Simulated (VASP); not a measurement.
# GeF (Fm-3m) in VASP: relaxation of cell and atoms with r2SCAN

Aim: the relaxation of cell and atoms of GeF with r2SCAN.

All numbers are computed with VASP 6.6.1; they aren't measurements. Logs are shortened: lines on timing, memory, paths and dates and some standing lists are left out, and cuts for length are marked.

### Step 1. The cell of the first run

Symmetry: Fm-3m, No. 225, cubic system. The conventional cell has a = 4.987 Å, b = 4.987 Å, c = 4.987 Å, α = 90.00°, β = 90.00°, γ = 90.00°. F (site symmetry m-3m) has 6 Ge at 2.49 Å within 3.3 Å. Within 3.3 Å of Ge (site symmetry m-3m) lie 6 F at 2.49 Å.

### Step 2. Relaxation of cell and atoms, r2SCAN

Input file POSCAR:

```
GeF
1.0
    0.0000000000      2.4936880000      2.4936880000
    2.4936880000      0.0000000000      2.4936880000
    2.4936880000      2.4936880000      0.0000000000
F Ge
1 1
Direct
    0.5000000000      0.5000000000      0.5000000000
    0.0000000000      0.0000000000      0.0000000000
```

Input file INCAR.step1:

```
SYSTEM = GeF
ALGO = Normal ; EDIFF = 1E-5
EDIFFG = -0.005 ; ENCUT = 660
GGA = PE ; GGA_COMPAT = .False.
IBRION = 2 ; ISIF = 3
ISMEAR = -1 ; LASPH = .True.
LCHARG = .False. ; LREAL = .False.
LWAVE = .True. ; NELM = 120
NELMIN = 4 ; NSW = 100
PREC = Accurate ; SIGMA = 0.025
```

Input file INCAR.step2:

```
SYSTEM = GeF
ALGO = Normal ; EDIFF = 1E-7
EDIFFG = -0.01 ; ENCUT = 660
GGA_COMPAT = .False. ; IBRION = 2
ISIF = 3 ; ISMEAR = -1
ISTART = 1 ; LASPH = .True.
LCHARG = .False. ; LMIXTAU = .True.
LREAL = .False. ; LWAVE = .False.
METAGGA = R2SCAN ; NELM = 120
NELMIN = 4 ; NSW = 60
PREC = Accurate ; SIGMA = 0.025
```

Input file KPOINTS:

```
k-points
0
Gamma
  6 6 6
  0 0 0
```

Potentials or basis: VASP PAW PBE potentials, release 64 (F, Ge_d).

The run is started by

```bash
$ cat potpaw_PBE.64/F/POTCAR potpaw_PBE.64/Ge_d/POTCAR > POTCAR
$ cp INCAR.step1 INCAR
$ mpirun -np 1 vasp_std > vasp.out
$ cp INCAR.step2 INCAR
$ mpirun -np 1 vasp_std > vasp.out
```

OUTCAR:

```text
SYSTEM = GeF
   EDIFF = 1E-7
   EDIFFG = -0.01
   ENCUT = 660
   IBRION = 2
   ISIF = 3
   ISMEAR = -1
   ISTART = 1
   LASPH = .True.
   LREAL = .False.
   METAGGA = R2SCAN
   NELM = 120
   NELMIN = 4
   NSW = 60
   PREC = Accurate

 ion  position               nearest neighbor table
   1  0.500  0.500  0.500-
   2  0.000  0.000  0.000-

  LATTYP: Found a face centered cubic cell.
 ALAT       =     4.9873760000

  Lattice vectors:

 A1 = (   0.0000000000,   2.4936880000,   2.4936880000)
 A2 = (   2.4936880000,   0.0000000000,   2.4936880000)
 A3 = (   2.4936880000,   2.4936880000,   0.0000000000)

Analysis of symmetry for initial positions (statically):
=====================================================================
 Subroutine PRICEL returns:
 Original cell was already a primitive cell.

 Routine SETGRP: Setting up the symmetry group for a
 face centered cubic supercell.

 Subroutine GETGRP returns: Found 48 space group operations
 (whereof 48 operations were pure point group operations)
 out of a pool of 48 trial point group operations.

The static configuration has the point symmetry O_h .

Analysis of symmetry for dynamics (positions and initial velocities):
=====================================================================
 Subroutine PRICEL returns:
 Original cell was already a primitive cell.

 Routine SETGRP: Setting up the symmetry group for a
 face centered cubic supercell.

 Subroutine GETGRP returns: Found 48 space group operations
 (whereof 48 operations were pure point group operations)
 out of a pool of 48 trial point group operations.

The dynamic configuration has the point symmetry O_h .

 Subroutine INISYM returns: Found 48 space group operations
 (whereof 48 operations are pure point group operations),
 and found     1 'primitive' translations

----------------------------------------------------------------------------------------

                                     Primitive cell

  volume of cell :      31.0139

  direct lattice vectors                    reciprocal lattice vectors
     0.000000000  2.493688000  2.493688000    -0.200506238  0.200506238  0.200506238
     2.493688000  0.000000000  2.493688000     0.200506238 -0.200506238  0.200506238
     2.493688000  2.493688000  0.000000000     0.200506238  0.200506238 -0.200506238

  length of vectors
     3.526607390  3.526607390  3.526607390     0.347286992  0.347286992  0.347286992

  position of ions in fractional coordinates (direct lattice)
     0.500000000  0.500000000  0.500000000
     0.000000000  0.000000000  0.000000000

  ion indices of the primitive-cell ions
   primitive index   ion index
                 1           1
                 2           2

----------------------------------------------------------------------------------------

 KPOINTS: k-points

Automatic generation of k-mesh.
 Grid dimensions read from file:
 generate k-points for:    6    6    6

 Generating k-lattice:

  Cartesian coordinates                     Fractional coordinates (reciprocal lattice)
    -0.033417706  0.033417706  0.033417706     0.166666667  0.000000000  0.000000000
     0.033417706 -0.033417706  0.033417706     0.000000000  0.166666667  0.000000000
     0.033417706  0.033417706 -0.033417706     0.000000000  0.000000000  0.166666667

  Length of vectors
     0.057881165  0.057881165  0.057881165

  Shift w.r.t. Gamma in fractional coordinates (k-lattice)
     0.000000000  0.000000000  0.000000000

 Subroutine IBZKPT returns following result:
 ===========================================

 Found     16 irreducible k-points:

 Following reciprocal coordinates:
            Coordinates               Weight
  0.000000  0.000000  0.000000      1.000000
  0.166667  0.000000  0.000000      8.000000
  0.333333  0.000000  0.000000      8.000000
  0.500000  0.000000  0.000000      4.000000
  0.166667  0.166667  0.000000      6.000000
  0.333333  0.166667  0.000000     24.000000
[... 8 lines left out ...]
 -0.333333  0.333333  0.166667     24.000000
 -0.333333  0.500000  0.166667     12.000000
   k-points           NKPTS =     16   k-points in BZ     NKDIM =     16   number of bands    NBANDS=     14
   number of dos      NEDOS =    301   number of ions     NIONS =      2
   total plane-waves  NPLWV =  27000
   dimension x,y,z NGX =    30 NGY =   30 NGZ =   30
   dimension x,y,z NGXF=    60 NGYF=   60 NGZF=   60
   ions per type =               1   1
   NGX,Y,Z   is equivalent  to a cutoff of  14.14, 14.14, 14.14 a.u.
   NGXF,Y,Z  is equivalent  to a cutoff of  28.28, 28.28, 28.28 a.u.
 SYSTEM =  GeF
   PREC   = accura    normal or accurate (medium, high low for compatibility)
   ISTART =      1    job   : 0-new  1-cont  2-samecut
   ICHARG =      0    charge: 1-file 2-atom 10-const
   ISPIN  =      1    spin polarized calculation?
   LNONCOLLINEAR =      F non collinear calculations
   LSORBIT =      F    spin-orbit coupling
   LASPH  =      T    aspherical Exc in radial PAW
   ENCUT  =  660.0 eV  48.51 Ry    6.96 a.u.   7.39  7.39  7.39*2*pi/ulx,y,z
   NELM   =    120;   NELMIN=  4; NELMDL=  0     # of ELM steps
   EDIFF  = 0.1E-06   stopping-criterion for ELM
   LREAL  =      F    real-space projection
   EDIFFG = -.1E-01   stopping-criterion for IOM
   NSW    =     60    number of steps for IOM
   IBRION =      2    ionic relax: 0-MD 1-quasi-New 2-CG
   NFREE  =      1    steps in history (QN), initial steepest desc. (CG)
   ISIF   =      3    stress and relaxation
   ISYM   =      2    0-nonsym 1-usesym 2-fastsym
   POTIM  = 0.5000    time-step for ionic-motion
   TEBEG  =    0.0;   TEEND  =   0.0 temperature during run
   PSTRESS=    0.0 pullay stress
   NELECT =      21.0000    total number of electrons
   NUPDOWN=      -1.0000    fix difference up-down
   EMIN   =  10.00;   EMAX   =-10.00  energy-range for DOS
   EFERMI =   0.00;   METHOD = LEGACY
   ISMEAR =    -1;   SIGMA  =   0.03  broadening in eV -4-tet -1-fermi 0-gaus
   EFERMI_NEDOS =   21; number of points for ismear=-14 and -15
   IALGO  =     38    algorithm
   IMIX   =      4    mixing-type and parameters
     AMIX     =   0.40;   BMIX     =  1.00
     AMIX_MAG =   1.60;   BMIX_MAG =  1.00
  volume/ion in A,a.u.               =      15.51       104.65
  Fermi-wavevector in a.u.,A,eV,Ry     =   1.437570  2.716614 28.117921  2.066609
  Thomas-Fermi vector in A             =   2.556633
   LORBIT       =      0    0 simple, 1 ext, 2 COOP (PROOUT), +10 PAW based schemes
   METAGGA = R2SCAN    functional components
   LHFCALC =     F    Hartree Fock is set to
   AEXX    =    0.0000 exact exchange contribution
   IVDW    =     0    specifies the selected vdW correction
   LEPSILON=     F    determine dielectric tensor
   LRPA    =     F    only Hartree local field effects (RPA)
 conjugate gradient relaxation of ions
 non-spin polarized calculation
  energy-cutoff  :      660.00
  volume of cell :       31.01
 maximum number of plane-waves:      1243
 NGX is ok and might be reduce to    30

--------------------------------------- Ionic step        1  -------------------------------------------

 number of electron      20.9999991 magnetization

 Free energy of the ion-electron system (eV)
  ---------------------------------------------------
  ext. energy  EPLUGINS =         0.00000000
  ---------------------------------------------------
  free energy    TOTEN  =       -18.13338924 eV

  energy without entropy =      -18.12861949  energy(sigma->0) =      -18.13100436

------------------------ aborting loop because EDIFF is reached ----------------------------------------

  FORCE on cell =-STRESS in cart. coord.  units (eV):
  Direction    XX          YY          ZZ          XY          YZ          ZX
  --------------------------------------------------------------------------------------
  -------------------------------------------------------------------------------------
  Total        0.8203677      0.8203677      0.8203677     -0.0000000     -0.0000000     -0.0000000
  in kB       42.3801782     42.3801782     42.3801782     -0.0000000     -0.0000000     -0.0000000
  external PRESSURE =      42.3801782 kB  Pullay stress =       0.0000000 kB

 VOLUME and BASIS-vectors are now :
 -----------------------------------------------------------------------------
  energy-cutoff  :      660.00
  volume of cell :       31.01
      direct lattice vectors                 reciprocal lattice vectors
     0.000000000  2.493688000  2.493688000    -0.200506238  0.200506238  0.200506238
     2.493688000  0.000000000  2.493688000     0.200506238 -0.200506238  0.200506238
     2.493688000  2.493688000  0.000000000     0.200506238  0.200506238 -0.200506238

 POSITION                                       TOTAL-FORCE (eV/Angst)
 -----------------------------------------------------------------------------------
      2.49369      2.49369      2.49369        -0.000000      0.000000     -0.000000
      0.00000      0.00000      0.00000         0.000000     -0.000000      0.000000
 -----------------------------------------------------------------------------------
    total drift:                                0.000000      0.000000      0.000000

  FREE ENERGIE OF THE ION-ELECTRON SYSTEM (eV)
  ---------------------------------------------------
  free  energy   TOTEN  =       -18.1333892393 eV
[... 17 lines left out ...]
 VOLUME and BASIS-vectors are now :
 -----------------------------------------------------------------------------
  energy-cutoff  :      660.00
  volume of cell :       32.89
      direct lattice vectors                 reciprocal lattice vectors
    -0.000000000  2.543033988  2.543033988    -0.196615540  0.196615540  0.196615540
     2.543033988 -0.000000000  2.543033988     0.196615540 -0.196615540  0.196615540
     2.543033988  2.543033988 -0.000000000     0.196615540  0.196615540 -0.196615540

 POSITION                                       TOTAL-FORCE (eV/Angst)
 -----------------------------------------------------------------------------------
      2.54303      2.54303      2.54303         0.000000      0.000000     -0.000000
      2.54303      5.08607      2.54303         0.000000     -0.000000      0.000000
 -----------------------------------------------------------------------------------
    total drift:                               -0.000000     -0.000000      0.000000

  FREE ENERGIE OF THE ION-ELECTRON SYSTEM (eV)
  ---------------------------------------------------
  free  energy   TOTEN  =       -18.1551419963 eV

  energy  without entropy=      -18.1495881391  energy(sigma->0) =      -18.15236507

--------------------------------------- Ionic step        3  -------------------------------------------

 number of electron      21.0000004 magnetization

 Free energy of the ion-electron system (eV)
  ---------------------------------------------------
  ext. energy  EPLUGINS =         0.00000000
  ---------------------------------------------------
  free energy    TOTEN  =       -18.15525758 eV

  energy without entropy =      -18.14976218  energy(sigma->0) =      -18.15250988

 E-fermi :   4.5519     XC(G=0): -10.8387

 val. band max:        4.5437315739   @ k =   0.5000   0.3333   0.1667
 cond. band min:       5.0344578128   @ k =   0.3333   0.3333   0.0000
 fundamental gap:      0.4907262389
 Fermi energy:         4.5519265758

 k-point     1 :       0.0000    0.0000    0.0000
  band No.  band energies     occupation
      1     -21.9863      2.00000
      2     -21.9863      2.00000
      3     -21.9863      2.00000
      4     -21.9758      2.00000
      5     -21.9758      2.00000
      6     -21.5570      2.00000
      7      -5.0052      2.00000
      8      -1.7024      2.00000
      9      -1.7024      2.00000
     10      -1.7024      2.00000
     11       9.2394      0.00000
     12       9.2394      0.00000
     13       9.2394      0.00000
     14      14.6562      0.00000

 k-point     2 :       0.1667    0.0000    0.0000
  band No.  band energies     occupation
      1     -21.9857      2.00000
      2     -21.9844      2.00000
      3     -21.9844      2.00000
      4     -21.9759      2.00000
      5     -21.9759      2.00000
      6     -21.5186      2.00000
      7      -5.2090      2.00000
      8      -1.7004      2.00000
      9      -1.7004      2.00000
     10      -1.2223      2.00000
     11       7.2385      0.00000
     12       8.6002      0.00000
     13       8.6002      0.00000
     14      13.7178      0.00000
[... 249 lines left out ...]
 VOLUME and BASIS-vectors are now :
 -----------------------------------------------------------------------------
  energy-cutoff  :      660.00
  volume of cell :       32.75
      direct lattice vectors                 reciprocal lattice vectors
    -0.000000000  2.539480618  2.539480618    -0.196890654  0.196890654  0.196890654
     2.539480618 -0.000000000  2.539480618     0.196890654 -0.196890654  0.196890654
     2.539480618  2.539480618 -0.000000000     0.196890654  0.196890654 -0.196890654

 POSITION                                       TOTAL-FORCE (eV/Angst)
 -----------------------------------------------------------------------------------
      2.53948      2.53948      2.53948         0.000000     -0.000000      0.000000
      0.00000     -0.00000      0.00000        -0.000000      0.000000     -0.000000
 -----------------------------------------------------------------------------------
    total drift:                                0.000000      0.000000      0.000000

  FREE ENERGIE OF THE ION-ELECTRON SYSTEM (eV)
  ---------------------------------------------------
  free  energy   TOTEN  =       -18.1552575834 eV

  energy  without entropy=      -18.1497621766  energy(sigma->0) =      -18.15250988

 reached required accuracy - stopping structural energy minimisation
```

Run time: 2.9 min. Hardware: 1 thread of Intel Xeon 8481C, shared host; peak memory 0.19 GiB.

What came out:

* Free energy: -18.1553 eV
* Relaxed volume: 16.38 Å³/atom
* Relaxed cell: a = 3.591 Å, b = 3.591 Å, c = 3.591 Å, α = 60.00°, β = 60.00°, γ = 60.00°
* Space group after relaxing (to 0.1 Å): Fm-3m (No. 225)
* Energy gained by relaxing: 10.9 meV/atom
* Ionic steps: 3
* Pressure after relaxing: 0.0 GPa
* Band gap on the k mesh: zero (an odd number of electrons rules out a gap without spin polarisation)

Step by step:
| step | energy change (eV) | largest force (eV/Å) | pressure (GPa) | volume (Å³) |
| --- | --- | --- | --- | --- |
| 1 | 0.0000 | 0.0000 | 4.24 | 31.01 |
| 2 | -0.0218 | 0.0000 | -0.28 | 32.89 |
| 3 | -0.0219 | 0.0000 | 0.00 | 32.75 |

Final structure:
```
F Ge
1.0
     0.00000    2.53948    2.53948
     2.53948    0.00000    2.53948
     2.53948    2.53948    0.00000
F Ge
1 1
Direct
  0.50000 0.50000 0.50000
  0.00000 0.00000 0.00000
```

Caveat: the k points lie up to 0.36 Å⁻¹ apart in the final cell, too coarse for converged energies and pressures of a metal; the PAW data sets were made with another functional, which shifts forces and pressure a little; an odd number of electrons without spin polarisation forces a metal; a magnetic or distorted state may lie lower.

The gap in the log of VASP goes by the Fermi energy; the results here count the filled bands.